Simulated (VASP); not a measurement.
# LiPr3N2 (I4/mmm) in VASP: relaxation of cell and atoms with PBE

Aim: the relaxation of cell and atoms of LiPr3N2 with PBE.

Everything below comes from runs of VASP 6.6.1. Logs are shortened: lines on timing, memory, paths and dates and some standing lists are left out, and cuts for length are marked.

**1. The cell of the first run**

It takes space group I4/mmm (No. 139, tetragonal). Conventional cell: a = 4.908 Å, b = 4.908 Å, c = 12.080 Å, α = 90.00°, β = 90.00°, γ = 90.00°. Within 4.6 Å of Li (site symmetry 4/mmm) lie 12 Pr at 3.47 to 3.89 Å and 10 N at 3.66 to 4.21 Å. Within 3.3 Å of Pr (site symmetry -4m2) lie 4 N at 2.54 Å. Pr (site symmetry 4/mmm) has 2 N at 2.38 Å within 3.1 Å. Within 3.1 Å of N (site symmetry 4mm) lie 5 Pr at 2.38 to 2.54 Å.

The cell was generated, and may not be a known phase.

**2. Relaxation of cell and atoms, PBE**

Input file INCAR:

```
SYSTEM = LiPr3N2
ALGO = Normal ; EDIFF = 1E-7
EDIFFG = -0.04 ; ENCUT = 750
GGA = PE ; GGA_COMPAT = .FALSE.
IBRION = 2 ; ISIF = 3
ISMEAR = 0 ; LASPH = .TRUE.
LCHARG = .FALSE. ; LMAXMIX = 6
LREAL = .FALSE. ; LWAVE = .FALSE.
NELM = 200 ; NELMIN = 4
NSW = 90 ; PREC = Accurate
SIGMA = 0.1
```

Input file KPOINTS:

```
k-points
0
G
  6 6 6
  0 0 0
```

Input file POSCAR:

```
LiPr3N2
1.0
   -2.4541750204      2.4541750204      6.0401230365
    2.4541750204     -2.4541750204      6.0401230365
    2.4541750204      2.4541750204     -6.0401230365
Li Pr N
1 3 2
Direct
    0.0000000000      0.0000000000      0.0000000000
    0.7500000000      0.2500000000      0.5000000000
    0.2500000000      0.7500000000      0.5000000000
    0.5000000000      0.5000000000      0.0000000000
    0.6971124966      0.6971124966      0.0000000000
    0.3028875034      0.3028875034      0.0000000000
```

Potentials or basis: VASP PAW PBE potentials, release 64 (Li_sv, Pr_3, N), 4f in core.

Command:

```console
cat potpaw_PBE.64/Li_sv/POTCAR potpaw_PBE.64/Pr_3/POTCAR potpaw_PBE.64/N/POTCAR > POTCAR
mpirun -np 1 vasp_std > vasp.out
```

OUTCAR:

```text
SYSTEM = LiPr3N2
   EDIFF = 1E-7
   EDIFFG = -0.04
   ENCUT = 750
   GGA = PE
   IBRION = 2
   ISIF = 3
   ISMEAR = 0
   LASPH = .TRUE.
   LREAL = .FALSE.
   NELM = 200
   NELMIN = 4
   NSW = 90
   PREC = Accurate

 ion  position               nearest neighbor table
   1  0.000  0.000  0.000-
   2  0.750  0.250  0.500-   6 2.54   5 2.54   6 2.54   5 2.54   3 3.47   3 3.47   3 3.47   3 3.47
                             4 3.89   4 3.89   4 3.89   4 3.89
   3  0.250  0.750  0.500-   6 2.54   5 2.54   6 2.54   5 2.54   2 3.47   2 3.47   2 3.47   2 3.47
                             4 3.89   4 3.89   4 3.89   4 3.89
   4  0.500  0.500  0.000-   5 2.38   6 2.38   2 3.89   3 3.89   3 3.89   2 3.89   2 3.89   3 3.89
                             3 3.89   2 3.89
   5  0.697  0.697  0.000-   4 2.38   2 2.54   3 2.54   2 2.54   3 2.54
   6  0.303  0.303  0.000-   4 2.38   3 2.54   2 2.54   3 2.54   2 2.54

  LATTYP: Found a body centered tetragonal cell.
 ALAT       =     4.9083500408
 C/A-ratio  =     2.4611622995

  Lattice vectors:

 A1 = (  -2.4541750204,   2.4541750204,   6.0401230365)
 A2 = (   2.4541750204,  -2.4541750204,   6.0401230365)
 A3 = (   2.4541750204,   2.4541750204,  -6.0401230365)

Analysis of symmetry for initial positions (statically):
=====================================================================
 Subroutine PRICEL returns:
 Original cell was already a primitive cell.

 Routine SETGRP: Setting up the symmetry group for a
 body centered tetragonal supercell.

 Subroutine GETGRP returns: Found 16 space group operations
 (whereof 16 operations were pure point group operations)
 out of a pool of 16 trial point group operations.

The static configuration has the point symmetry D_4h.

Analysis of symmetry for dynamics (positions and initial velocities):
=====================================================================
 Subroutine PRICEL returns:
 Original cell was already a primitive cell.

 Routine SETGRP: Setting up the symmetry group for a
 body centered tetragonal supercell.

 Subroutine GETGRP returns: Found 16 space group operations
 (whereof 16 operations were pure point group operations)
 out of a pool of 16 trial point group operations.

The dynamic configuration has the point symmetry D_4h.

 Subroutine INISYM returns: Found 16 space group operations
 (whereof 16 operations are pure point group operations),
 and found     1 'primitive' translations

----------------------------------------------------------------------------------------

                                     Primitive cell

  volume of cell :     145.5180

  direct lattice vectors                    reciprocal lattice vectors
    -2.454175020  2.454175020  6.040123036     0.000000000  0.203734451  0.082779771
     2.454175020 -2.454175020  6.040123036     0.203734451  0.000000000  0.082779771
     2.454175020  2.454175020 -6.040123036     0.203734451  0.203734451  0.000000000

  length of vectors
     6.966278516  6.966278516  6.966278516     0.219909565  0.219909565  0.288124023

  position of ions in fractional coordinates (direct lattice)
     0.000000000  0.000000000  0.000000000
     0.750000000  0.250000000  0.500000000
     0.250000000  0.750000000  0.500000000
     0.500000000  0.500000000  0.000000000
     0.697112497  0.697112497  0.000000000
     0.302887503  0.302887503  0.000000000

  ion indices of the primitive-cell ions
   primitive index   ion index
                 1           1
                 2           2
                 3           3
                 4           4
                 5           5
                 6           6

----------------------------------------------------------------------------------------

 KPOINTS: k-points

Automatic generation of k-mesh.
 Grid dimensions read from file:
 generate k-points for:    6    6    6

 Generating k-lattice:

  Cartesian coordinates                     Fractional coordinates (reciprocal lattice)
     0.000000000  0.033955742  0.013796628     0.166666667  0.000000000 -0.000000000
     0.033955742  0.000000000  0.013796628     0.000000000  0.166666667 -0.000000000
     0.033955742  0.033955742  0.000000000     0.000000000  0.000000000  0.166666667

  Length of vectors
     0.036651594  0.036651594  0.048020671

  Shift w.r.t. Gamma in fractional coordinates (k-lattice)
     0.000000000  0.000000000  0.000000000

 Subroutine IBZKPT returns following result:
 ===========================================

 Found     30 irreducible k-points:

 Following reciprocal coordinates:
            Coordinates               Weight
  0.000000  0.000000  0.000000      1.000000
  0.166667  0.000000 -0.000000      8.000000
  0.333333  0.000000  0.000000      8.000000
  0.500000  0.000000  0.000000      4.000000
  0.166667  0.166667  0.000000      8.000000
  0.333333  0.166667 -0.000000     16.000000
[... 16 lines left out ...]
 -0.333333 -0.333333  0.166667      8.000000
 -0.166667 -0.333333  0.166667      8.000000
 [... further k-points ...]
   k-points           NKPTS =     30   k-points in BZ     NKDIM =     30   number of bands    NBANDS=     27
   number of dos      NEDOS =    301   number of ions     NIONS =      6
   total plane-waves  NPLWV = 262144
   dimension x,y,z NGX =    64 NGY =   64 NGZ =   64
   dimension x,y,z NGXF=   128 NGYF=  128 NGZF=  128
   ions per type =               1   3   2
   NGX,Y,Z   is equivalent  to a cutoff of  15.27, 15.27, 15.27 a.u.
   NGXF,Y,Z  is equivalent  to a cutoff of  30.55, 30.55, 30.55 a.u.
 SYSTEM =  LiPr3N2
   PREC   = accura    normal or accurate (medium, high low for compatibility)
   ISTART =      0    job   : 0-new  1-cont  2-samecut
   ICHARG =      2    charge: 1-file 2-atom 10-const
   ISPIN  =      1    spin polarized calculation?
   LNONCOLLINEAR =      F non collinear calculations
   LSORBIT =      F    spin-orbit coupling
   LASPH  =      T    aspherical Exc in radial PAW
   ENCUT  =  750.0 eV  55.12 Ry    7.42 a.u.  15.56 15.56 15.56*2*pi/ulx,y,z
   NELM   =    200;   NELMIN=  4; NELMDL= -5     # of ELM steps
   EDIFF  = 0.1E-06   stopping-criterion for ELM
   LREAL  =      F    real-space projection
   EDIFFG = -.4E-01   stopping-criterion for IOM
   NSW    =     90    number of steps for IOM
   IBRION =      2    ionic relax: 0-MD 1-quasi-New 2-CG
   NFREE  =      1    steps in history (QN), initial steepest desc. (CG)
   ISIF   =      3    stress and relaxation
   ISYM   =      2    0-nonsym 1-usesym 2-fastsym
   POTIM  = 0.5000    time-step for ionic-motion
   TEBEG  =    0.0;   TEEND  =   0.0 temperature during run
   PSTRESS=    0.0 pullay stress
   NELECT =      46.0000    total number of electrons
   NUPDOWN=      -1.0000    fix difference up-down
   EMIN   =  10.00;   EMAX   =-10.00  energy-range for DOS
   EFERMI =   0.00;   METHOD = LEGACY
   ISMEAR =     0;   SIGMA  =   0.10  broadening in eV -4-tet -1-fermi 0-gaus
   EFERMI_NEDOS =   21; number of points for ismear=-14 and -15
   IALGO  =     38    algorithm
   IMIX   =      4    mixing-type and parameters
     AMIX     =   0.40;   BMIX     =  1.00
     AMIX_MAG =   1.60;   BMIX_MAG =  1.00
  volume/ion in A,a.u.               =      24.25       163.67
  Fermi-wavevector in a.u.,A,eV,Ry     =   1.115206  2.107434 16.921359  1.243685
  Thomas-Fermi vector in A             =   2.251809
   LORBIT       =      0    0 simple, 1 ext, 2 COOP (PROOUT), +10 PAW based schemes
   GGA     = PE    functional components
   LHFCALC =     F    Hartree Fock is set to
   AEXX    =    0.0000 exact exchange contribution
   IVDW    =     0    specifies the selected vdW correction
   LEPSILON=     F    determine dielectric tensor
   LRPA    =     F    only Hartree local field effects (RPA)
 conjugate gradient relaxation of ions
 non-spin polarized calculation
 Gauss-broadening in eV      SIGMA  =   0.10
  energy-cutoff  :      750.00
  volume of cell :      145.52
 maximum number of plane-waves:      6830
 NGX is ok and might be reduce to    64
   NGX = 31   NGY = 31   NGZ = 31

--------------------------------------- Ionic step        1  -------------------------------------------

 number of electron      46.0000000 magnetization

 Free energy of the ion-electron system (eV)
  ---------------------------------------------------
  ext. energy  EPLUGINS =         0.00000000
  ---------------------------------------------------
  free energy    TOTEN  =       -37.05934586 eV

  energy without entropy =      -37.04224625  energy(sigma->0) =      -37.05079606

------------------------ aborting loop because EDIFF is reached ----------------------------------------

  FORCE on cell =-STRESS in cart. coord.  units (eV):
  Direction    XX          YY          ZZ          XY          YZ          ZX
  --------------------------------------------------------------------------------------
  -------------------------------------------------------------------------------------
  Total        0.0921521      0.0921521     -0.0837432      0.0000000     -0.0000000      0.0000000
  in kB        1.0146099      1.0146099     -0.9220263      0.0000000     -0.0000000      0.0000000
  external PRESSURE =       0.3690645 kB  Pullay stress =       0.0000000 kB
[... 105 lines left out ...]
  energy  without entropy=      -37.0437796969  energy(sigma->0) =      -37.05202215

--------------------------------------- Ionic step        4  -------------------------------------------

 number of electron      46.0000000 magnetization

 Free energy of the ion-electron system (eV)
  ---------------------------------------------------
  ext. energy  EPLUGINS =         0.00000000
  ---------------------------------------------------
  free energy    TOTEN  =       -37.06046860 eV

  energy without entropy =      -37.04409205  energy(sigma->0) =      -37.05228032

 E-fermi :   3.0423     XC(G=0):  -9.2378

 val. band max:        3.0055454483   @ k =  -0.1667  -0.3333   0.1667
 cond. band min:       3.0546331375   @ k =   0.5000   0.5000   0.5000
 fundamental gap:      0.0490876893
 Fermi energy:         3.0423179069

 k-point     1 :       0.0000    0.0000    0.0000
  band No.  band energies     occupation
      1     -43.5465      2.00000
      2     -33.1332      2.00000
      3     -33.0332      2.00000
      4     -32.8558      2.00000
      5     -15.7375      2.00000
      6     -15.4640      2.00000
[... 709 lines left out ...]
     26       4.7041      0.00000
     27       4.7531      0.00000

 [... further k-points ...]

------------------------ aborting loop because EDIFF is reached ----------------------------------------

  FORCE on cell =-STRESS in cart. coord.  units (eV):
  Direction    XX          YY          ZZ          XY          YZ          ZX
  --------------------------------------------------------------------------------------
  -------------------------------------------------------------------------------------
  Total       -0.1725591     -0.1725591     -0.1890722      0.0000000     -0.0000000      0.0000000
  in kB       -1.8955516     -1.8955516     -2.0769468      0.0000000     -0.0000000      0.0000000
  external PRESSURE =      -1.9560167 kB  Pullay stress =       0.0000000 kB
[... 21 lines left out ...]
  FREE ENERGIE OF THE ION-ELECTRON SYSTEM (eV)
  ---------------------------------------------------
  free  energy   TOTEN  =       -37.0604685959 eV

  energy  without entropy=      -37.0440920454  energy(sigma->0) =      -37.05228032

 reached required accuracy - stopping structural energy minimisation
```

Run time: 10 min. Hardware: 1 thread of Intel Xeon 6975P-C (Granite Rapids), shared host; peak memory 0.72 GiB.

What came out:

```
Free energy                           : -37.0605 eV
Relaxed volume                        : 24.31 Å³/atom
Relaxed cell                          : a = 6.954 Å, b = 6.954 Å, c = 6.954 Å, α = 138.55°, β = 138.55°, γ = 60.06°
Space group after relaxing (to 0.1 Å) : I4/mmm (No. 139)
Energy gained by relaxing             : 0.2 meV/atom
Ionic steps                           : 4
Pressure after relaxing               : -0.2 GPa
Largest force after relaxing          : 0.010 eV/Å
Band gap on the k mesh                : zero (bands 23 and 24 overlap by 0.32 eV)
```

Forces in eV/Å, atoms in the order of the input:
```
Li   0.000  0.000  0.000
Pr   0.000  0.000  0.000
Pr   0.000  0.000  0.000
Pr   0.000  0.000  0.000
N    0.000  0.000  0.010
N    0.000  0.000 -0.010
```

The path:
| step | energy change (eV) | largest force (eV/Å) | pressure (GPa) | volume (Å³) |
| --- | --- | --- | --- | --- |
| 1 | 0.0000 | 0.0597 | 0.04 | 145.52 |
| 2 | -0.0005 | 0.0477 | -0.04 | 145.64 |
| 3 | -0.0009 | 0.0153 | -0.25 | 145.95 |
| 4 | -0.0011 | 0.0104 | -0.20 | 145.85 |

Final structure:
```
Li Pr N
1.0
    -2.46098    2.46098    6.02057
     2.46098   -2.46098    6.02057
     2.46098    2.46098   -6.02057
Li Pr N
1 3 2
Direct
  0.00000 0.00000 0.00000
  0.75000 0.25000 0.50000
  0.25000 0.75000 0.50000
  0.50000 0.50000 0.00000
  0.69812 0.69812 0.00000
  0.30188 0.30188 0.00000
```

Caveat: spin-orbit coupling is left out, which moves the levels of the heavy elements; the 4f electrons are frozen in the core, so they carry no moment and show no levels; the run has no spin polarisation. With open d or f shells a metallic result of PBE can be an artefact of self-interaction; +U or a hybrid may open a gap.

The gap in the log of VASP goes by the Fermi energy; the results here count the filled bands.